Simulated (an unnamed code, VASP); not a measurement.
**One calculation of TiGe2, two programs**

```
Ti Ge
1.0
     0.00000    4.22873    4.32877
     2.47349    0.00000    4.32877
     2.47349    4.22873    0.00000
Ti Ge
2 4
Direct
  0.75000 0.75000 0.75000
  0.50000 0.50000 0.50000
  0.08148 0.41852 0.08148
  0.16852 0.83148 0.16852
  0.83148 0.16852 0.83148
  0.41852 0.08148 0.41852
```

Alike in both runs: functional LDA; k mesh 8 × 8 × 8; occupations fermi-dirac, width 0.15 eV; no spin polarisation.

The unnamed code relaxed the structure, and its values are those at the end. VASP's run is a single point on that final structure, the one shown.

```csv
,VASP,unnamed code
version,VASP 6.6.1,unnamed code
potentials or method,"VASP PAW LDA potentials, release 64 (Ti_sv, Ge_d)","scalar-relativistic, plane waves, PAW"
plane-wave cutoff (eV),500,420
valence electrons in the cell,80,80
```

The unnamed code gave:

| Property | Result |
| --- | --- |
| gap on the k mesh at the Fermi level (eV) | none |
| pressure (GPa) | 0.0 |

**Question.** Estimate VASP's values.

**Answer.** gap on the k mesh at the Fermi level (eV): none; pressure (GPa): 0.1.

The unnamed code warns that its potentials were made for another functional, while VASP's fit it. LDA's correlation is that of Perdew and Zunger in VASP and of Perdew and Wang (1992) in the unnamed code. A gap of «none» marks a metal or a gap that the smearing closes.

Run times:

- unnamed code: 47 s of wall time on 4 threads of an Arm Neoverse V1, started by `dft run input.yaml --threads 4 --pin off --max-ram 10240MiB --backend cpu --events-out ev --progress --plain --runs-dir out`.

Each time is that of a single run on a shared host, so it is rough. The unnamed code's time covers its whole relaxation, of 6 steps. The unnamed code was a development build. These times show the scale of the cost.
